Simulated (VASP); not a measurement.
Write the native input for VASP 6.6.1 that does the following.

| Quantity | Value |
| --- | --- |
| Task | single point |
| Functional | PBE |
| Potentials or basis | VASP PAW PBE potentials, release 64 (Ag, Ti_sv) |
| Cutoff | 400 eV |
| k mesh | 9 × 9 × 1 |
| Occupations | fermi-dirac, width 0.05 eV |
| Spin | no spin polarisation |
| Dipole correction | yes |
| Further INCAR settings | ALGO = Normal; EDIFF = 1e-06; NBANDS = 56; NELMDL = -8 |

The structure of TiAg lies in POSCAR:

```
TiAg
1.0
    2.9038121900      0.0000000000      0.0000000000
    0.0000000000      2.9038121900      0.0000000000
    0.0000000000      0.0000000000     29.1774205894
Ag Ti
4 4
Direct
    0.0000000000      0.5000000000      0.2570480820
    0.5000000000      0.0000000000      0.3277060558
    0.0000000000      0.5000000000      0.5357808406
    0.5000000000      0.0000000000      0.6064388145
    0.0000000000      0.5000000000      0.3992677371
    0.5000000000      0.0000000000      0.4642191594
    0.0000000000      0.5000000000      0.6780004957
    0.5000000000      0.0000000000      0.7429519180
```

The input as run:

INCAR

```
ALGO = Normal
DIPOL = 0.5 0.5 0.501
EDIFF = 1E-6
ENCUT = 400
GGA = PE
GGA_COMPAT = F
IDIPOL = 3
ISIF = 2
ISMEAR = -1
LASPH = T
LCHARG = T
LDIPOL = T
LELF = T
LREAL = F
LVACPOTAV = T
LVHAR = T
LWAVE = F
NBANDS = 56
NELM = 120
NELMDL = -8
PREC = Accurate
SIGMA = 0.05
```

KPOINTS

```
k-points
0
Gamma
  9 9 1
```

Potentials or basis: VASP PAW PBE potentials, release 64 (Ag, Ti_sv).

Command:

```sh
$ cat potpaw_PBE.64/Ag/POTCAR potpaw_PBE.64/Ti_sv/POTCAR > POTCAR
$ mpirun -np 1 vasp_std > vasp.out
```

It gave:

| Item | Value |
| --- | --- |
| Largest force | 0.537 eV/Å |
| Band gap on the k mesh | zero (bands 46 and 47 overlap by 0.92 eV) |

Wall time 6.7 min on 1 thread of Intel Xeon 8481C, on a shared host, peak memory 0.32 GiB.
